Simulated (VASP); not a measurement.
# Pd (Fm-3m) in VASP: relaxation of cell and atoms with LDA

Aim: the relaxation of cell and atoms of Pd with LDA.

Program: VASP 6.6.1. These are calculated values, not measurements. Logs are shortened: lines on timing, memory, paths and dates and some standing lists are left out, and cuts for length are marked.

## Step 1: The cell of the first run

The structure is cubic, space group Fm-3m (No. 225). The conventional cell has a = 3.890 Å, b = 3.890 Å, c = 3.890 Å, α = 90.00°, β = 90.00°, γ = 90.00°. Within 3.6 Å of Pd (site symmetry m-3m) lie 12 Pd at 2.75 Å.

## Step 2: Relaxation of cell and atoms, LDA

INCAR reads:

```
ALGO = Normal
EDIFF = 1E-7
EDIFFG = -0.03
ENCUT = 500
GGA_COMPAT = False
IBRION = 2
ISIF = 3
ISMEAR = -1
LASPH = True
LCHARG = False
LREAL = False
LWAVE = False
NELM = 120
NELMIN = 4
NSW = 80
PREC = Accurate
SIGMA = 0.1
```

KPOINTS reads:

```
k-points
0
Gamma
  8 8 8
```

POSCAR reads:

```
Pd
1.0
    0.0000000000      1.9450000000      1.9450000000
    1.9450000000      0.0000000000      1.9450000000
    1.9450000000      1.9450000000      0.0000000000
Pd
1
Direct
    0.0000000000      0.0000000000      0.0000000000
```

Potentials or basis: VASP PAW LDA potentials, release 64 (Pd).

On the command line:

```sh
$ cat potpaw_LDA.64/Pd/POTCAR > POTCAR
$ mpirun -np 1 vasp_std > vasp.out
```

OUTCAR:

```text
EDIFF = 1E-7
   EDIFFG = -0.03
   ENCUT = 500
   IBRION = 2
   ISIF = 3
   ISMEAR = -1
   LASPH = True
   LREAL = False
   NELM = 120
   NELMIN = 4
   NSW = 80
   PREC = Accurate

 ion  position               nearest neighbor table
   1  0.000  0.000  0.000-

  LATTYP: Found a face centered cubic cell.
 ALAT       =     3.8900000000

  Lattice vectors:

 A1 = (   0.0000000000,   1.9450000000,   1.9450000000)
 A2 = (   1.9450000000,   0.0000000000,   1.9450000000)
 A3 = (   1.9450000000,   1.9450000000,   0.0000000000)

Analysis of symmetry for initial positions (statically):
=====================================================================
 Subroutine PRICEL returns:
 Original cell was already a primitive cell.

 Routine SETGRP: Setting up the symmetry group for a
 face centered cubic supercell.

 Subroutine GETGRP returns: Found 48 space group operations
 (whereof 48 operations were pure point group operations)
 out of a pool of 48 trial point group operations.

The static configuration has the point symmetry O_h .

Analysis of symmetry for dynamics (positions and initial velocities):
=====================================================================
 Subroutine PRICEL returns:
 Original cell was already a primitive cell.

 Routine SETGRP: Setting up the symmetry group for a
 face centered cubic supercell.

 Subroutine GETGRP returns: Found 48 space group operations
 (whereof 48 operations were pure point group operations)
 out of a pool of 48 trial point group operations.

The dynamic configuration has the point symmetry O_h .

 Subroutine INISYM returns: Found 48 space group operations
 (whereof 48 operations are pure point group operations),
 and found     1 'primitive' translations

----------------------------------------------------------------------------------------

                                     Primitive cell

  volume of cell :      14.7160

  direct lattice vectors                    reciprocal lattice vectors
     0.000000000  1.945000000  1.945000000    -0.257069409  0.257069409  0.257069409
     1.945000000  0.000000000  1.945000000     0.257069409 -0.257069409  0.257069409
     1.945000000  1.945000000  0.000000000     0.257069409  0.257069409 -0.257069409

  length of vectors
     2.750645379  2.750645379  2.750645379     0.445257277  0.445257277  0.445257277

  position of ions in fractional coordinates (direct lattice)
     0.000000000  0.000000000  0.000000000

  ion indices of the primitive-cell ions
   primitive index   ion index
                 1           1

----------------------------------------------------------------------------------------

 KPOINTS: k-points

Automatic generation of k-mesh.
 Grid dimensions read from file:
 generate k-points for:    8    8    8

 Generating k-lattice:

  Cartesian coordinates                     Fractional coordinates (reciprocal lattice)
    -0.032133676  0.032133676  0.032133676     0.125000000  0.000000000  0.000000000
     0.032133676 -0.032133676  0.032133676     0.000000000  0.125000000  0.000000000
     0.032133676  0.032133676 -0.032133676     0.000000000  0.000000000  0.125000000

  Length of vectors
     0.055657160  0.055657160  0.055657160

  Shift w.r.t. Gamma in fractional coordinates (k-lattice)
     0.000000000  0.000000000  0.000000000

 Subroutine IBZKPT returns following result:
 ===========================================

 Found     29 irreducible k-points:

 Following reciprocal coordinates:
            Coordinates               Weight
  0.000000  0.000000  0.000000      1.000000
  0.125000  0.000000  0.000000      8.000000
  0.250000  0.000000  0.000000      8.000000
  0.375000  0.000000  0.000000      8.000000
  0.500000  0.000000  0.000000      4.000000
  0.125000  0.125000  0.000000      6.000000
[... 16 lines left out ...]
  0.500000  0.250000  0.125000     48.000000
 -0.375000  0.250000  0.125000     24.000000
 [... further k-points ...]
   k-points           NKPTS =     29   k-points in BZ     NKDIM =     29   number of bands    NBANDS=      9
   number of dos      NEDOS =    301   number of ions     NIONS =      1
   total plane-waves  NPLWV =   8000
   dimension x,y,z NGX =    20 NGY =   20 NGZ =   20
   dimension x,y,z NGXF=    40 NGYF=   40 NGZF=   40
   ions per type =               1
   NGX,Y,Z   is equivalent  to a cutoff of  12.09, 12.09, 12.09 a.u.
   NGXF,Y,Z  is equivalent  to a cutoff of  24.18, 24.18, 24.18 a.u.
 SYSTEM =  unknown system
   PREC   = accura    normal or accurate (medium, high low for compatibility)
   ISTART =      0    job   : 0-new  1-cont  2-samecut
   ICHARG =      2    charge: 1-file 2-atom 10-const
   ISPIN  =      1    spin polarized calculation?
   LNONCOLLINEAR =      F non collinear calculations
   LSORBIT =      F    spin-orbit coupling
   LASPH  =      T    aspherical Exc in radial PAW
   ENCUT  =  500.0 eV  36.75 Ry    6.06 a.u.   5.02  5.02  5.02*2*pi/ulx,y,z
   NELM   =    120;   NELMIN=  4; NELMDL= -5     # of ELM steps
   EDIFF  = 0.1E-06   stopping-criterion for ELM
   LREAL  =      F    real-space projection
   EDIFFG = -.3E-01   stopping-criterion for IOM
   NSW    =     80    number of steps for IOM
   IBRION =      2    ionic relax: 0-MD 1-quasi-New 2-CG
   NFREE  =      1    steps in history (QN), initial steepest desc. (CG)
   ISIF   =      3    stress and relaxation
   ISYM   =      2    0-nonsym 1-usesym 2-fastsym
   POTIM  = 0.5000    time-step for ionic-motion
   TEBEG  =    0.0;   TEEND  =   0.0 temperature during run
   PSTRESS=    0.0 pullay stress
   NELECT =      10.0000    total number of electrons
   NUPDOWN=      -1.0000    fix difference up-down
   EMIN   =  10.00;   EMAX   =-10.00  energy-range for DOS
   EFERMI =   0.00;   METHOD = LEGACY
   ISMEAR =    -1;   SIGMA  =   0.10  broadening in eV -4-tet -1-fermi 0-gaus
   EFERMI_NEDOS =   21; number of points for ismear=-14 and -15
   IALGO  =     38    algorithm
   IMIX   =      4    mixing-type and parameters
     AMIX     =   0.40;   BMIX     =  1.00
     AMIX_MAG =   1.60;   BMIX_MAG =  1.00
  volume/ion in A,a.u.               =      14.72        99.31
  Fermi-wavevector in a.u.,A,eV,Ry     =   1.439280  2.719844 28.184827  2.071526
  Thomas-Fermi vector in A             =   2.558153
   LORBIT       =      0    0 simple, 1 ext, 2 COOP (PROOUT), +10 PAW based schemes
   GGA     = CA    functional components
   LHFCALC =     F    Hartree Fock is set to
   AEXX    =    0.0000 exact exchange contribution
   IVDW    =     0    specifies the selected vdW correction
   LEPSILON=     F    determine dielectric tensor
   LRPA    =     F    only Hartree local field effects (RPA)
 conjugate gradient relaxation of ions
 non-spin polarized calculation
  energy-cutoff  :      500.00
  volume of cell :       14.72
 maximum number of plane-waves:       388
   NGX =  9   NGY =  9   NGZ =  9

--------------------------------------- Ionic step        1  -------------------------------------------

 number of electron      10.0000000 magnetization

 Free energy of the ion-electron system (eV)
  ---------------------------------------------------
  ext. energy  EPLUGINS =         0.00000000
  ---------------------------------------------------
  free energy    TOTEN  =        -6.49106395 eV

  energy without entropy =       -6.42768271  energy(sigma->0) =       -6.45937333

 E-fermi :   9.7245     XC(G=0): -13.5285

 val. band max:        9.6764866116   @ k =  -0.3750   0.3750   0.1250
 cond. band min:       9.7287504777   @ k =   0.5000   0.2500   0.0000
 fundamental gap:      0.0522638660
 Fermi energy:         9.7245147602

 k-point     1 :       0.0000    0.0000    0.0000
  band No.  band energies     occupation
      1       2.3758      2.00000
      2       6.7726      2.00000
      3       6.7726      2.00000
      4       6.7726      2.00000
      5       8.4196      2.00000
      6       8.4196      2.00000
      7      26.7662      0.00000
      8      31.4922      0.00000
      9      31.4922      0.00000

 k-point     2 :       0.1250    0.0000    0.0000
  band No.  band energies     occupation
      1       2.9252      2.00000
      2       6.6005      2.00000
      3       6.9472      2.00000
      4       6.9472      2.00000
      5       8.3513      2.00000
      6       8.3513      2.00000
      7      27.2162      0.00000
      8      28.8358      0.00000
      9      32.1226      0.00000

 k-point     3 :       0.2500    0.0000    0.0000
  band No.  band energies     occupation
      1       4.0777      2.00000
      2       6.7229      2.00000
      3       7.0717      2.00000
      4       7.0717      2.00000
      5       8.5684      1.99998
      6       8.5684      1.99998
      7      24.1201      0.00000
      8      27.8325      0.00000
      9      33.1856      0.00000
[... 300 lines left out ...]
 VOLUME and BASIS-vectors are now :
 -----------------------------------------------------------------------------
  energy-cutoff  :      500.00
  volume of cell :       13.44
      direct lattice vectors                 reciprocal lattice vectors
    -0.000000000  1.887268109  1.887268109    -0.264933211  0.264933211  0.264933211
     1.887268109 -0.000000000  1.887268109     0.264933211 -0.264933211  0.264933211
     1.887268109  1.887268109 -0.000000000     0.264933211  0.264933211 -0.264933211

 POSITION                                       TOTAL-FORCE (eV/Angst)
 -----------------------------------------------------------------------------------
      1.88727      1.88727      3.77454        -0.000000      0.000000     -0.000000
 -----------------------------------------------------------------------------------
    total drift:                               -0.000000     -0.000000      0.000000

  FREE ENERGIE OF THE ION-ELECTRON SYSTEM (eV)
  ---------------------------------------------------
  free  energy   TOTEN  =        -6.4666859395 eV

  energy  without entropy=       -6.4073034564  energy(sigma->0) =       -6.43699470

--------------------------------------- Ionic step        3  -------------------------------------------

 number of electron      10.0000004 magnetization

 Free energy of the ion-electron system (eV)
  ---------------------------------------------------
  ext. energy  EPLUGINS =         0.00000000
  ---------------------------------------------------
  free energy    TOTEN  =        -6.50139122 eV

  energy without entropy =       -6.43945100  energy(sigma->0) =       -6.47042111

 E-fermi :  10.2970     XC(G=0): -13.7274

 val. band max:       10.2508192699   @ k =  -0.3750   0.3750   0.1250
 cond. band min:      10.3071899015   @ k =   0.5000   0.2500   0.0000
 fundamental gap:      0.0563706316
 Fermi energy:        10.2970074200

 k-point     1 :       0.0000    0.0000    0.0000
  band No.  band energies     occupation
      1       2.6878      2.00000
      2       7.1885      2.00000
      3       7.1885      2.00000
      4       7.1885      2.00000
      5       8.9250      2.00000
      6       8.9250      2.00000
      7      27.3383      0.00000
      8      32.2529      0.00000
      9      32.2529      0.00000

 k-point     2 :       0.1250    0.0000    0.0000
  band No.  band energies     occupation
      1       3.2525      2.00000
      2       7.0058      2.00000
      3       7.3718      2.00000
      4       7.3718      2.00000
      5       8.8514      2.00000
      6       8.8514      2.00000
      7      27.8650      0.00000
      8      29.5737      0.00000
      9      32.9383      0.00000

 k-point     3 :       0.2500    0.0000    0.0000
  band No.  band energies     occupation
      1       4.4197      2.00000
      2       7.1360      2.00000
      3       7.5016      2.00000
      4       7.5016      2.00000
      5       9.0785      1.99999
      6       9.0785      1.99999
      7      24.9606      0.00000
      8      28.4829      0.00000
      9      34.1869      0.00000
[... 265 lines left out ...]
 VOLUME and BASIS-vectors are now :
 -----------------------------------------------------------------------------
  energy-cutoff  :      500.00
  volume of cell :       14.25
      direct lattice vectors                 reciprocal lattice vectors
    -0.000000000  1.924101013  1.924101013    -0.259861617  0.259861617  0.259861617
     1.924101013 -0.000000000  1.924101013     0.259861617 -0.259861617  0.259861617
     1.924101013  1.924101013 -0.000000000     0.259861617  0.259861617 -0.259861617

 POSITION                                       TOTAL-FORCE (eV/Angst)
 -----------------------------------------------------------------------------------
      0.00000      0.00000     -0.00000        -0.000000     -0.000000     -0.000000
 -----------------------------------------------------------------------------------
    total drift:                               -0.000000     -0.000000     -0.000000

  FREE ENERGIE OF THE ION-ELECTRON SYSTEM (eV)
  ---------------------------------------------------
  free  energy   TOTEN  =        -6.5013912161 eV

  energy  without entropy=       -6.4394509997  energy(sigma->0) =       -6.47042111

 reached required accuracy - stopping structural energy minimisation
```

Run time: 7.8 s. Hardware: 1 thread of AMD EPYC 7R13 (Zen 3), shared host; peak memory 0.09 GiB.

What came out:

- Free energy: -6.5014 eV
- Relaxed volume: 14.25 Å³/atom
- Relaxed cell: a = 2.721 Å, b = 2.721 Å, c = 2.721 Å, α = 60.00°, β = 60.00°, γ = 60.00°
- Space group after relaxing (to 0.1 Å): Fm-3m (No. 225)
- Energy gained by relaxing: 10.3 meV/atom
- Ionic steps: 3
- Pressure after relaxing: -0.1 GPa
- Band gap on the k mesh: zero (bands 5 and 6 overlap by 1.70 eV)

The path:
```tsv
step	energy change (eV)	largest force (eV/Å)	pressure (GPa)	volume (Å³)
1	0.0000	0.0000	-6.70	14.72
2	0.0244	0.0000	14.88	13.44
3	-0.0103	0.0000	-0.13	14.25
```

Final structure:
```xyz
1
Lattice="0.0000 1.9241 1.9241 1.9241 0.0000 1.9241 1.9241 1.9241 0.0000" Properties=species:S:1:pos:R:3 pbc="T T T"
Pd    0.0000    0.0000    0.0000
```

The gap in the log of VASP goes by the Fermi energy; the results here count the filled bands.